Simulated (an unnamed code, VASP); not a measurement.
Rb4O in VASP and in the unnamed code

```
Rb O
1.0
    -4.44578    4.44578    4.44578
     4.44578   -4.44578    4.44578
     4.44578    4.44578   -4.44578
Rb O
4 1
Cartesian
  2.9697 -2.9697 2.9697
  1.4761 1.4761 1.4761
  2.9697 2.9697 -2.9697
  -2.9697 2.9697 2.9697
  0.0000 0.0000 0.0000
```

Alike in both runs: functional PBE; k mesh 6 × 6 × 6; occupations gaussian, width 0.1 eV; no spin polarisation.

The unnamed code relaxed the structure, and its values are those at the end. VASP's run is a single point on that final structure, the one shown.

```csv
,VASP,unnamed code
version,VASP 6.6.1,unnamed code
potentials or method,"VASP PAW PBE potentials, release 64 (Rb_sv, O)","scalar-relativistic, plane waves, PAW"
plane-wave cutoff (eV),520,420
valence electrons in the cell,42,42
```

```tsv
	VASP	unnamed code	unnamed code less VASP
gap on the k mesh at the Fermi level (eV)	none	none	-
pressure (GPa)	0.0	0.0	-0.03
rms of the force components (eV/Å)	0.012	0.001	-0.0111
```

A gap of «none» marks a metal or a gap that the smearing closes. The unnamed code's warnings: stress scf threshold loose.

Run times:

- unnamed code: 72 s of wall time on 1 thread of an Arm Neoverse N1, started by `dft run input.yaml --threads 1 --pin off --max-ram 2560MiB --backend cpu --events-out ev --progress --plain --runs-dir out`.

Each time is that of a single run on a host shared with other jobs, which can slow it. The unnamed code's time covers its whole relaxation, of 3 steps. The unnamed code was a development build.
